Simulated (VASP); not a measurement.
# Ti in VASP: single point with PBE

Aim: the single point of Ti with PBE.

Everything below comes from runs of VASP 6.6.1. Logs are shortened: lines on timing, memory, paths and dates and some standing lists are left out, and cuts for length are marked.

## 1. The cell of the first run

The cell holds a slab with vacuum, 16 atoms: a = 5.293 Å, b = 5.680 Å, c = 31.136 Å, α = 90.00°, β = 90.00°, γ = 90.00°.

## 2. Single point, PBE

INCAR

```
  PREC = Accurate
  ENCUT = 520
  EDIFF = 1E-7
  ISMEAR = 0
  SIGMA = 0.1
  LREAL = Auto
  LASPH = True
  NELM = 60
  ALGO = Normal
  ISIF = 2
  LWAVE = False
  LCHARG = False
  LDIPOL = True
  IDIPOL = 3
  DIPOL = 0.5 0.5 0.640
  GGA = PE
  NBANDS = 110
  LUSENCCL = False
```

KPOINTS

```
Automatic mesh
0
Gamma
  7 6 1
```

POSCAR

```
Ti
1.0
    5.2931304610      0.0000000000      0.0000000000
    0.0000000000      5.6802178820      0.0000000000
    0.0000000000      0.0000000000     31.1363323814
Ti
16
Direct
    0.8766922752      0.1628697462      0.5149555637
    0.3715594536      0.8844099450      0.5161510734
    0.8788937131      0.6374932500      0.5404489363
    0.3734127568      0.4055343266      0.5381769449
    0.1543480482      0.1378376865      0.6006233808
    0.6589063988      0.9102419678      0.6007304398
    0.2035272237      0.6525861719      0.6067190786
    0.6824326718      0.3808296205      0.6058966755
    0.8965320006      0.1415061073      0.6802133907
    0.3894607607      0.9080141517      0.6793445088
    0.8613582644      0.6511047063      0.6786342817
    0.3735163110      0.3906520242      0.6814617544
    0.1942053483      0.1436461985      0.7514921240
    0.6912337096      0.8990369182      0.7491093545
    0.1793814357      0.6526394895      0.7464984288
    0.6931269908      0.3938653584      0.7481528140
```

Potentials or basis: VASP PAW PBE potentials, release 64 (Ti_sv).

Run with:

```console
$ cat potpaw_PBE.64/Ti_sv/POTCAR > POTCAR
$ mpirun -np 1 vasp_std > vasp.out
```

OUTCAR:

```text
PREC = Accurate
   ENCUT = 520
   EDIFF = 1E-7
   ISMEAR = 0
   LREAL = Auto
   LASPH = True
   NELM = 60
   ISIF = 2
   GGA = PE

 ion  position               nearest neighbor table
   1  0.877  0.163  0.515-   3 2.81
   2  0.372  0.884  0.516-   4 2.81
   3  0.879  0.637  0.540-   7 2.69   6 2.70   8 2.71   1 2.81
   4  0.373  0.406  0.538-   8 2.67   7 2.71   5 2.73   2 2.81
   5  0.154  0.138  0.601-   4 2.73   7 2.78   9 2.83   8 2.86
   6  0.659  0.910  0.601-   8 2.68   3 2.70   7 2.83  10 2.83
   7  0.204  0.653  0.607-   3 2.69   4 2.71   5 2.78   6 2.83  10 2.86  11 2.88  12 2.91
   8  0.682  0.381  0.606-   4 2.67   6 2.68   3 2.71   5 2.86  12 2.87  11 2.90   9 2.91
   9  0.897  0.142  0.680-  13 2.72  14 2.77  16 2.77  11 2.79   5 2.83  12 2.89  11 2.90   8 2.91

  10  0.389  0.908  0.679-  14 2.70  12 2.74  15 2.78  13 2.81   6 2.83   7 2.86  11 2.89
  11  0.861  0.651  0.679-  15 2.70  14 2.76  16 2.76   9 2.79   7 2.88  10 2.89   8 2.90   9 2.90

  12  0.374  0.391  0.681-  16 2.68  15 2.71  10 2.74  13 2.76   8 2.87   9 2.89   7 2.91
  13  0.194  0.144  0.751-   9 2.72  12 2.76  15 2.79  10 2.81  15 2.90
  14  0.691  0.899  0.749-  10 2.70  11 2.76   9 2.77  16 2.81  16 2.87
  15  0.179  0.653  0.746-  11 2.70  12 2.71  10 2.78  13 2.79  13 2.90
  16  0.693  0.394  0.748-  12 2.68  11 2.76   9 2.77  14 2.81  14 2.87

  LATTYP: Found a simple orthorhombic cell.
 ALAT       =     5.2931304610
 B/A-ratio  =     1.0731301493
 C/A-ratio  =     5.8824041105

  Lattice vectors:

 A1 = (   5.2931304610,   0.0000000000,   0.0000000000)
 A2 = (   0.0000000000,   5.6802178820,   0.0000000000)
 A3 = (   0.0000000000,   0.0000000000,  31.1363323814)

Analysis of symmetry for initial positions (statically):
=====================================================================
 Subroutine PRICEL returns:
 Original cell was already a primitive cell.

 Routine SETGRP: Setting up the symmetry group for a
 simple orthorhombic supercell.

 Subroutine GETGRP returns: Found  1 space group operations
 (whereof  1 operations were pure point group operations)
 out of a pool of  8 trial point group operations.

The static configuration has the point symmetry C_1 .

Analysis of symmetry for dynamics (positions and initial velocities):
=====================================================================
 Subroutine PRICEL returns:
 Original cell was already a primitive cell.

 Routine SETGRP: Setting up the symmetry group for a
 simple orthorhombic supercell.

 Subroutine GETGRP returns: Found  1 space group operations
 (whereof  1 operations were pure point group operations)
 out of a pool of  8 trial point group operations.

The dynamic configuration has the point symmetry C_1 .

 Subroutine INISYM returns: Found  1 space group operations
 (whereof  1 operations are pure point group operations),
 and found     1 'primitive' translations

----------------------------------------------------------------------------------------

                                     Primitive cell

  volume of cell :     936.1492

  direct lattice vectors                    reciprocal lattice vectors
     5.293130461  0.000000000  0.000000000     0.188924117  0.000000000  0.000000000
     0.000000000  5.680217882  0.000000000     0.000000000  0.176049585  0.000000000
     0.000000000  0.000000000 31.136332381     0.000000000  0.000000000  0.032116821

  length of vectors
     5.293130461  5.680217882 31.136332381     0.188924117  0.176049585  0.032116821

  position of ions in fractional coordinates (direct lattice)
     0.876692275  0.162869746  0.514955564
     0.371559454  0.884409945  0.516151073
     0.878893713  0.637493250  0.540448936
     0.373412757  0.405534327  0.538176945
     0.154348048  0.137837686  0.600623381
     0.658906399  0.910241968  0.600730440
[... 8 lines left out ...]
     0.179381436  0.652639489  0.746498429
     0.693126991  0.393865358  0.748152814

  ion indices of the primitive-cell ions
   primitive index   ion index
                 1           1
                 2           2
                 3           3
                 4           4
                 5           5
                 6           6
[... 8 lines left out ...]
                15          15
                16          16

----------------------------------------------------------------------------------------

 KPOINTS: Automatic mesh

Automatic generation of k-mesh.
 Grid dimensions read from file:
 generate k-points for:    7    6    1

 Generating k-lattice:

  Cartesian coordinates                     Fractional coordinates (reciprocal lattice)
     0.026989160  0.000000000  0.000000000     0.142857143  0.000000000  0.000000000
     0.000000000  0.029341597  0.000000000     0.000000000  0.166666667  0.000000000
     0.000000000  0.000000000  0.032116821     0.000000000  0.000000000  1.000000000

  Length of vectors
     0.026989160  0.029341597  0.032116821

  Shift w.r.t. Gamma in fractional coordinates (k-lattice)
     0.000000000  0.000000000  0.000000000

 Subroutine IBZKPT returns following result:
 ===========================================

 Found     22 irreducible k-points:

 Following reciprocal coordinates:
            Coordinates               Weight
  0.000000  0.000000  0.000000      1.000000
  0.142857  0.000000  0.000000      2.000000
  0.285714  0.000000  0.000000      2.000000
  0.428571  0.000000  0.000000      2.000000
  0.000000  0.166667  0.000000      2.000000
  0.142857  0.166667  0.000000      2.000000
[... 14 lines left out ...]
  0.285714  0.500000  0.000000      2.000000
  0.428571  0.500000  0.000000      2.000000
   k-points           NKPTS =     22   k-points in BZ     NKDIM =     22   number of bands    NBANDS=    110
   number of dos      NEDOS =    301   number of ions     NIONS =     16
   total plane-waves  NPLWV = 403200
   dimension x,y,z NGX =    40 NGY =   42 NGZ =  240
   dimension x,y,z NGXF=    80 NGYF=   84 NGZF=  480
   ions per type =              16
   NGX,Y,Z   is equivalent  to a cutoff of  12.56, 12.29, 12.81 a.u.
   NGXF,Y,Z  is equivalent  to a cutoff of  25.13, 24.58, 25.63 a.u.
 SYSTEM =  unknown system
   PREC   = accura    normal or accurate (medium, high low for compatibility)
   ISTART =      0    job   : 0-new  1-cont  2-samecut
   ICHARG =      2    charge: 1-file 2-atom 10-const
   ISPIN  =      1    spin polarized calculation?
   LNONCOLLINEAR =      F non collinear calculations
   LSORBIT =      F    spin-orbit coupling
   LASPH  =      T    aspherical Exc in radial PAW
   ENCUT  =  520.0 eV  38.22 Ry    6.18 a.u.   9.84 10.56 57.89*2*pi/ulx,y,z
   NELM   =     60;   NELMIN=  2; NELMDL= -5     # of ELM steps
   EDIFF  = 0.1E-06   stopping-criterion for ELM
   LREAL  =      T    real-space projection
   EDIFFG = 0.1E-05   stopping-criterion for IOM
   NSW    =      0    number of steps for IOM
   IBRION =     -1    ionic relax: 0-MD 1-quasi-New 2-CG
   NFREE  =      0    steps in history (QN), initial steepest desc. (CG)
   ISIF   =      2    stress and relaxation
   ISYM   =      2    0-nonsym 1-usesym 2-fastsym
   POTIM  = 0.5000    time-step for ionic-motion
   TEBEG  =    0.0;   TEEND  =   0.0 temperature during run
   PSTRESS=    0.0 pullay stress
   NELECT =     192.0000    total number of electrons
   NUPDOWN=      -1.0000    fix difference up-down
   EMIN   =  10.00;   EMAX   =-10.00  energy-range for DOS
   EFERMI =   0.00;   METHOD = LEGACY
   ISMEAR =     0;   SIGMA  =   0.10  broadening in eV -4-tet -1-fermi 0-gaus
   EFERMI_NEDOS =   21; number of points for ismear=-14 and -15
   IALGO  =     38    algorithm
   IMIX   =      4    mixing-type and parameters
     AMIX     =   0.40;   BMIX     =  1.00
     AMIX_MAG =   1.60;   BMIX_MAG =  1.00
  volume/ion in A,a.u.               =      58.51       394.84
  Fermi-wavevector in a.u.,A,eV,Ry     =   0.965444  1.824424 12.681736  0.932081
  Thomas-Fermi vector in A             =   2.095161
   LORBIT       =      0    0 simple, 1 ext, 2 COOP (PROOUT), +10 PAW based schemes
   GGA     = PE    functional components
   LHFCALC =     F    Hartree Fock is set to
   AEXX    =    0.0000 exact exchange contribution
   IVDW    =     0    specifies the selected vdW correction
   LEPSILON=     F    determine dielectric tensor
   LRPA    =     F    only Hartree local field effects (RPA)
 non-spin polarized calculation
 Gauss-broadening in eV      SIGMA  =   0.10
  energy-cutoff  :      520.00
  volume of cell :      936.15
 maximum number of plane-waves:     25269
 NGX is ok and might be reduce to    40

 dipolmoment           0.000000      0.000000     -0.010600 electrons x Angstroem

 number of electron     192.0000011 magnetization

 dipolmoment           0.000000      0.000000      0.085589 electrons x Angstroem

 Free energy of the ion-electron system (eV)
  ---------------------------------------------------
  ext. energy  EPLUGINS =         0.00000000
  ---------------------------------------------------
  free energy    TOTEN  =      -117.27461935 eV

  energy without entropy =     -117.14470227  energy(sigma->0) =     -117.20966081

 E-fermi :  -0.3432     XC(G=0):  -4.1073

 val. band max:       -0.3434432672   @ k =   0.2857   0.1667   0.0000
 cond. band min:      -0.3328292243   @ k =   0.1429   0.1667   0.0000
 fundamental gap:      0.0106140429
 Fermi energy:        -0.3432126285

 k-point     1 :       0.0000    0.0000    0.0000
  band No.  band energies     occupation
      1     -57.5552      2.00000
      2     -57.5342      2.00000
      3     -57.2194      2.00000
      4     -57.1549      2.00000
      5     -57.1144      2.00000
      6     -57.1047      2.00000
[... 100 lines left out ...]
    107       0.2999      0.00000
    108       0.3559      0.00000

 k-point     2 :       0.1429    0.0000    0.0000
  band No.  band energies     occupation
      1     -57.5542      2.00000
      2     -57.5352      2.00000
      3     -57.2162      2.00000
      4     -57.1573      2.00000
      5     -57.1144      2.00000
      6     -57.1055      2.00000
[... 2212 lines left out ...]
 k-point    22 :       0.4286    0.5000    0.0000
  band No.  band energies     occupation
      1     -57.5468      2.00000
      2     -57.5412      2.00000
      3     -57.1845      2.00000
      4     -57.1519      2.00000
      5     -57.1399      2.00000
      6     -57.1178      2.00000
[... 100 lines left out ...]
    107       0.3482      0.00000
    108       0.3745      0.00000
 [bands above 108 left out]

------------------------ aborting loop because EDIFF is reached ----------------------------------------

 vacuum level on the upper side and lower side of the slab       (xc-potential included)         0.248        -0.299

  FORCE on cell =-STRESS in cart. coord.  units (eV):
  Direction    XX          YY          ZZ          XY          YZ          ZX
  --------------------------------------------------------------------------------------
  -------------------------------------------------------------------------------------
  Total      -10.0795023     -5.9492758     -4.0507457     -0.1761090      0.0039931      0.5446302
  in kB      -17.2506166    -10.1819190     -6.9326698     -0.3014027      0.0068341      0.9321102
  external PRESSURE =     -11.4550685 kB  Pullay stress =       0.0000000 kB

 VOLUME and BASIS-vectors are now :
 -----------------------------------------------------------------------------
  energy-cutoff  :      520.00
  volume of cell :      936.15
      direct lattice vectors                 reciprocal lattice vectors
     5.293130461  0.000000000  0.000000000     0.188924117  0.000000000  0.000000000
     0.000000000  5.680217882  0.000000000     0.000000000  0.176049585  0.000000000
     0.000000000  0.000000000 31.136332381     0.000000000  0.000000000  0.032116821

 POSITION                                       TOTAL-FORCE (eV/Angst)
 -----------------------------------------------------------------------------------
      4.64045      0.92514     16.03383        -0.069387     -0.205935      1.199700
      1.96671      5.02364     16.07105        -0.168649      0.256050      1.187794
      4.65210      3.62110     16.82760         0.136453      0.279297     -0.706586
      1.97652      2.30352     16.75686         0.086706     -0.348020     -0.621718
      0.81698      0.78295     18.70121        -0.072732     -0.137951     -0.435657
      3.48768      5.17037     18.70454        -0.132939      0.065408     -0.417431
[... 8 lines left out ...]
      0.94949      3.70713     23.24322        -0.032038     -0.007383     -0.017512
      3.66881      2.23724     23.29473         0.029087     -0.017976     -0.017484
 -----------------------------------------------------------------------------------
    total drift:                                0.013293      0.007059     -0.048596

  FREE ENERGIE OF THE ION-ELECTRON SYSTEM (eV)
  ---------------------------------------------------
  free  energy   TOTEN  =      -117.2746193488 eV

  energy  without entropy=     -117.1447022690  energy(sigma->0) =     -117.20966081

 vacuum level on the upper side and lower side of the slab         3.992         3.462
```

Wall time 26 min (1 × NVIDIA H100 80GB with 1 thread of Intel Xeon Platinum 8481C at 2.70GHz (Sapphire Rapids), shared host); peak memory 2.4 GiB.

Results:

```
Free energy            : -117.2746 eV
Largest force          : 1.227 eV/Å
Band gap on the k mesh : zero (bands 96 and 97 overlap by 0.29 eV)
```

Forces in eV/Å, atoms in the order of the input:
```
Ti  -0.069 -0.206  1.200
Ti  -0.169  0.256  1.188
Ti   0.136  0.279 -0.707
Ti   0.087 -0.348 -0.622
Ti  -0.073 -0.138 -0.436
Ti  -0.133  0.065 -0.417
Ti   0.042  0.095 -0.113
Ti   0.111 -0.014 -0.110
Ti   0.015 -0.002  0.041
Ti   0.014 -0.001  0.052
Ti   0.001 -0.007 -0.019
Ti   0.005  0.037 -0.013
Ti  -0.008  0.006 -0.007
Ti   0.044  0.002 -0.002
Ti  -0.032 -0.007 -0.018
Ti   0.029 -0.018 -0.017
```
